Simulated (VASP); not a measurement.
# Ge in VASP: single point with PBE+D3(BJ)

Aim: the single point of Ge with PBE+D3(BJ).

Program: VASP 6.6.1. These are calculated values, not measurements. Logs are shortened: lines on timing, memory, paths and dates and some standing lists are left out, and cuts for length are marked.

### 1 The cell of the first run

The cell holds a slab with vacuum, 4 atoms: a = 4.023 Å, b = 4.023 Å, c = 18.869 Å, α = 90.00°, β = 90.00°, γ = 120.00°.

### 2 Single point, PBE+D3(BJ)

INCAR reads:

```
SYSTEM = Ge
PREC = Accurate
ENCUT = 410
EDIFF = 1E-6
ISMEAR = 0
SIGMA = 0.1
LREAL = .False.
LASPH = .True.
NELM = 120
ALGO = Normal
ISIF = 2
LWAVE = .False.
LCHARG = .False.
LDIPOL = .True.
IDIPOL = 3
DIPOL = 0.5 0.5 0.342
GGA = PE
IVDW = 12
NBANDS = 36
GGA_COMPAT = .False.
NELMDL = -8
```

KPOINTS reads:

```
regular mesh
0
Gamma
  9 9 1
  0 0 0
```

POSCAR reads:

```
Ge
1.0
    4.0226895460      0.0000000000      0.0000000000
   -2.0113447730      3.4837513384      0.0000000000
    0.0000000000      0.0000000000     18.8685220369
Ge
4
Direct
    0.3333333333      0.6666666667      0.2880786836
    0.6666666666      0.3333333333      0.2384924474
    1.1111111111      1.2222222222      0.4452754124
    0.7777777778      1.5555555556      0.3948838867
```

Potentials or basis: VASP PAW PBE potentials, release 64 (Ge_d).

Command:

```bash
$ cat potpaw_PBE.64/Ge_d/POTCAR > POTCAR
$ mpirun -np 1 vasp_std > vasp.out
```

OUTCAR:

```text
SYSTEM = Ge
   PREC = Accurate
   ENCUT = 410
   EDIFF = 1E-6
   ISMEAR = 0
   LREAL = .False.
   LASPH = .True.
   NELM = 120
   ISIF = 2
   GGA = PE
   IVDW = 12
   NELMDL = -8
 IVDW          = 12

 ion  position               nearest neighbor table
   1  0.333  0.667  0.288-   2 2.50   2 2.50   2 2.50   4 2.87   4 2.87
   2  0.667  0.333  0.238-   1 2.50   1 2.50   1 2.50
   3  0.111  0.222  0.445-   4 2.51   4 2.51   4 2.51
   4  0.778  0.556  0.395-   3 2.51   3 2.51   3 2.51   1 2.87   1 2.87

  LATTYP: Found a hexagonal cell.
 ALAT       =     4.0226895460
 C/A-ratio  =     4.6905240440

  Lattice vectors:

 A1 = (   4.0226895460,   0.0000000000,   0.0000000000)
 A2 = (  -2.0113447730,   3.4837513384,   0.0000000000)
 A3 = (   0.0000000000,   0.0000000000,  18.8685220369)

Analysis of symmetry for initial positions (statically):
=====================================================================
 Subroutine PRICEL returns:
 Original cell was already a primitive cell.

 Routine SETGRP: Setting up the symmetry group for a
 hexagonal supercell.

 Subroutine GETGRP returns: Found  2 space group operations
 (whereof  2 operations were pure point group operations)
 out of a pool of 24 trial point group operations.

The static configuration has the point symmetry C_1h.

Analysis of symmetry for dynamics (positions and initial velocities):
=====================================================================
 Subroutine PRICEL returns:
 Original cell was already a primitive cell.

 Routine SETGRP: Setting up the symmetry group for a
 hexagonal supercell.

 Subroutine GETGRP returns: Found  2 space group operations
 (whereof  2 operations were pure point group operations)
 out of a pool of 24 trial point group operations.

The dynamic configuration has the point symmetry C_1h.

 Subroutine INISYM returns: Found  2 space group operations
 (whereof  2 operations are pure point group operations),
 and found     1 'primitive' translations

----------------------------------------------------------------------------------------

                                     Primitive cell

  volume of cell :     264.4244

  direct lattice vectors                    reciprocal lattice vectors
     4.022689546  0.000000000  0.000000000     0.248589902  0.143523447  0.000000000
    -2.011344773  3.483751338  0.000000000     0.000000000  0.287046894  0.000000000
     0.000000000  0.000000000 18.868522037     0.000000000  0.000000000  0.052998322

  length of vectors
     4.022689546  4.022689546 18.868522037     0.287046894  0.287046894  0.052998322

  position of ions in fractional coordinates (direct lattice)
     0.333333333  0.666666667  0.288078684
     0.666666667  0.333333333  0.238492447
     0.111111111  0.222222222  0.445275412
     0.777777778  0.555555556  0.394883887

  ion indices of the primitive-cell ions
   primitive index   ion index
                 1           1
                 2           2
                 3           3
                 4           4

----------------------------------------------------------------------------------------

 KPOINTS: regular mesh

Automatic generation of k-mesh.
 Grid dimensions read from file:
 generate k-points for:    9    9    1

 Generating k-lattice:

  Cartesian coordinates                     Fractional coordinates (reciprocal lattice)
     0.027621100  0.015947050  0.000000000     0.111111111  0.000000000  0.000000000
     0.000000000  0.031894099  0.000000000     0.000000000  0.111111111  0.000000000
     0.000000000  0.000000000  0.052998322     0.000000000  0.000000000  1.000000000

  Length of vectors
     0.031894099  0.031894099  0.052998322

  Shift w.r.t. Gamma in fractional coordinates (k-lattice)
     0.000000000  0.000000000  0.000000000

 Subroutine IBZKPT returns following result:
 ===========================================

 Found     25 irreducible k-points:

 Following reciprocal coordinates:
            Coordinates               Weight
  0.000000  0.000000  0.000000      1.000000
  0.111111  0.000000  0.000000      4.000000
  0.000000  0.111111  0.000000      2.000000
  0.222222  0.000000  0.000000      4.000000
  0.000000  0.222222  0.000000      2.000000
  0.333333  0.000000  0.000000      4.000000
[... 16 lines left out ...]
 -0.222222 -0.444444  0.000000      4.000000
  0.444444  0.333333  0.000000      4.000000
   k-points           NKPTS =     25   k-points in BZ     NKDIM =     25   number of bands    NBANDS=     36
   number of dos      NEDOS =    301   number of ions     NIONS =      4
   total plane-waves  NPLWV =  98784
   dimension x,y,z NGX =    28 NGY =   28 NGZ =  126
   dimension x,y,z NGXF=    56 NGYF=   56 NGZF=  252
   ions per type =               4
   NGX,Y,Z   is equivalent  to a cutoff of  11.57, 11.57, 11.10 a.u.
   NGXF,Y,Z  is equivalent  to a cutoff of  23.14, 23.14, 22.20 a.u.
 SYSTEM =  Ge
   PREC   = accura    normal or accurate (medium, high low for compatibility)
   ISTART =      0    job   : 0-new  1-cont  2-samecut
   ICHARG =      2    charge: 1-file 2-atom 10-const
   ISPIN  =      1    spin polarized calculation?
   LNONCOLLINEAR =      F non collinear calculations
   LSORBIT =      F    spin-orbit coupling
   LASPH  =      T    aspherical Exc in radial PAW
   ENCUT  =  410.0 eV  30.13 Ry    5.49 a.u.   6.64  6.64 31.15*2*pi/ulx,y,z
   NELM   =    120;   NELMIN=  2; NELMDL= -8     # of ELM steps
   EDIFF  = 0.1E-05   stopping-criterion for ELM
   LREAL  =      F    real-space projection
   EDIFFG = 0.1E-04   stopping-criterion for IOM
   NSW    =      0    number of steps for IOM
   IBRION =     -1    ionic relax: 0-MD 1-quasi-New 2-CG
   NFREE  =      0    steps in history (QN), initial steepest desc. (CG)
   ISIF   =      2    stress and relaxation
   ISYM   =      2    0-nonsym 1-usesym 2-fastsym
   POTIM  = 0.5000    time-step for ionic-motion
   TEBEG  =    0.0;   TEEND  =   0.0 temperature during run
   PSTRESS=    0.0 pullay stress
   NELECT =      56.0000    total number of electrons
   NUPDOWN=      -1.0000    fix difference up-down
   EMIN   =  10.00;   EMAX   =-10.00  energy-range for DOS
   EFERMI =   0.00;   METHOD = LEGACY
   ISMEAR =     0;   SIGMA  =   0.10  broadening in eV -4-tet -1-fermi 0-gaus
   EFERMI_NEDOS =   21; number of points for ismear=-14 and -15
   IALGO  =     38    algorithm
   IMIX   =      4    mixing-type and parameters
     AMIX     =   0.40;   BMIX     =  1.00
     AMIX_MAG =   1.60;   BMIX_MAG =  1.00
  volume/ion in A,a.u.               =      66.11       446.11
  Fermi-wavevector in a.u.,A,eV,Ry     =   0.975821  1.844035 12.955840  0.952227
  Thomas-Fermi vector in A             =   2.106391
   LORBIT       =      0    0 simple, 1 ext, 2 COOP (PROOUT), +10 PAW based schemes
   GGA     = PE    functional components
   LHFCALC =     F    Hartree Fock is set to
   AEXX    =    0.0000 exact exchange contribution
   IVDW    =    12    specifies the selected vdW correction
   LEPSILON=     F    determine dielectric tensor
   LRPA    =     F    only Hartree local field effects (RPA)
 non-spin polarized calculation
 Gauss-broadening in eV      SIGMA  =   0.10
  energy-cutoff  :      410.00
  volume of cell :      264.42
 maximum number of plane-waves:      5031
   NGX = 13   NGY = 13   NGZ = 63

 dipolmoment           0.000000      0.000000     -0.014081 electrons x Angstroem

 number of electron      55.9999997 magnetization

 dipolmoment           0.000000      0.000000      0.020977 electrons x Angstroem

 Free energy of the ion-electron system (eV)
  ---------------------------------------------------
  ext. energy  EPLUGINS =         0.00000000
  ---------------------------------------------------
  free energy    TOTEN  =       -16.45578636 eV

  energy without entropy =      -16.45156484  energy(sigma->0) =      -16.45367560

 E-fermi :  -1.2639     XC(G=0):  -4.1588

 val. band max:       -1.3765286382   @ k =  -0.2222  -0.4444   0.0000
 cond. band min:      -1.2056374586   @ k =  -0.2222  -0.4444   0.0000
 fundamental gap:      0.1708911796
 Fermi energy:        -1.2638843476

 k-point     1 :       0.0000    0.0000    0.0000
  band No.  band energies     occupation
      1     -25.9669      2.00000
      2     -25.9535      2.00000
      3     -25.9136      2.00000
      4     -25.9049      2.00000
      5     -25.8877      2.00000
      6     -25.8024      2.00000
[... 28 lines left out ...]
     35       3.0144      0.00000
     36       3.1072      0.00000

 k-point     2 :       0.1111    0.0000    0.0000
  band No.  band energies     occupation
      1     -25.9674      2.00000
      2     -25.9524      2.00000
      3     -25.9172      2.00000
      4     -25.8976      2.00000
      5     -25.8848      2.00000
      6     -25.8055      2.00000
[... 28 lines left out ...]
     35       3.1112      0.00000
     36       3.1852      0.00000

 k-point     3 :       0.0000    0.1111    0.0000
  band No.  band energies     occupation
      1     -25.9666      2.00000
      2     -25.9538      2.00000
      3     -25.9143      2.00000
      4     -25.9032      2.00000
      5     -25.8840      2.00000
      6     -25.8016      2.00000
[... 28 lines left out ...]
     35       3.1517      0.00000
     36       3.2546      0.00000
[... 742 lines left out ...]
 k-point    23 :      -0.2222   -0.4444    0.0000
  band No.  band energies     occupation
      1     -25.9637      2.00000
      2     -25.9393      2.00000
      3     -25.9305      2.00000
      4     -25.8866      2.00000
      5     -25.8522      2.00000
      6     -25.8054      2.00000
[... 28 lines left out ...]
     35       4.7664      0.00000
     36       5.2249      0.00000

 k-point    24 :       0.4444    0.3333    0.0000
  band No.  band energies     occupation
      1     -25.9597      2.00000
      2     -25.9434      2.00000
      3     -25.9313      2.00000
      4     -25.8738      2.00000
      5     -25.8527      2.00000
      6     -25.8095      2.00000
[... 28 lines left out ...]
     35       4.5612      0.00000
     36       5.4084      0.00000

 [... further k-points ...]

------------------------ aborting loop because EDIFF is reached ----------------------------------------

 vacuum level on the upper side and lower side of the slab       (xc-potential included)        -0.000        -0.246

 Edisp (eV)   -0.90436

 E8    (eV) :    -0.4249

  FORCE on cell =-STRESS in cart. coord.  units (eV):
  Direction    XX          YY          ZZ          XY          YZ          ZX
  --------------------------------------------------------------------------------------
  -------------------------------------------------------------------------------------
  Total      -0.16741    -0.59497    -0.18312     0.00000     0.12839     0.00000
  in kB      -1.01438    -3.60496    -1.10953     0.00000     0.77794     0.00000
  external pressure =       -1.91 kB  Pullay stress =        0.00 kB

 VOLUME and BASIS-vectors are now :
 -----------------------------------------------------------------------------
  energy-cutoff  :      410.00
  volume of cell :      264.42
      direct lattice vectors                 reciprocal lattice vectors
     4.022689546  0.000000000  0.000000000     0.248589902  0.143523447  0.000000000
    -2.011344773  3.483751338  0.000000000     0.000000000  0.287046894  0.000000000
     0.000000000  0.000000000 18.868522037     0.000000000  0.000000000  0.052998322

 POSITION                                       TOTAL-FORCE (eV/Angst)
 -----------------------------------------------------------------------------------
     -0.00000      2.32250      5.43562         0.000000      0.025518      0.020696
      2.01134      1.16125      4.50000        -0.000000     -0.150760     -0.014721
      0.00000      0.77417      8.40169        -0.000000     -0.276749      0.051609
      2.01134      1.93542      7.45088         0.000000      0.401990     -0.057584
 -----------------------------------------------------------------------------------
    total drift:                                0.000003      0.001185     -0.003440

  FREE ENERGIE OF THE ION-ELECTRON SYSTEM (eV)
  ---------------------------------------------------
  free  energy   TOTEN  =       -17.3601435724 eV

  energy  without entropy=      -17.3559220572  energy(sigma->0) =      -17.35803281

 vacuum level on the upper side and lower side of the slab         3.182         2.933
```

Run time: 7.9 min. Hardware: 1 thread of Intel Xeon 8481C, shared host; peak memory 0.36 GiB.

Results:

```
Free energy                : -17.3601 eV
Largest force              : 0.406 eV/Å
Band gap on the k mesh     : zero (bands 28 and 29 overlap by 0.65 eV)
Dispersion energy per atom : -0.226 eV
```

Forces in eV/Å, atoms in the order of the input:
```
Ge   0.000  0.026  0.021
Ge   0.000 -0.151 -0.015
Ge   0.000 -0.277  0.052
Ge   0.000  0.402 -0.058
```

The gap in the log of VASP goes by the Fermi energy; the results here count the filled bands.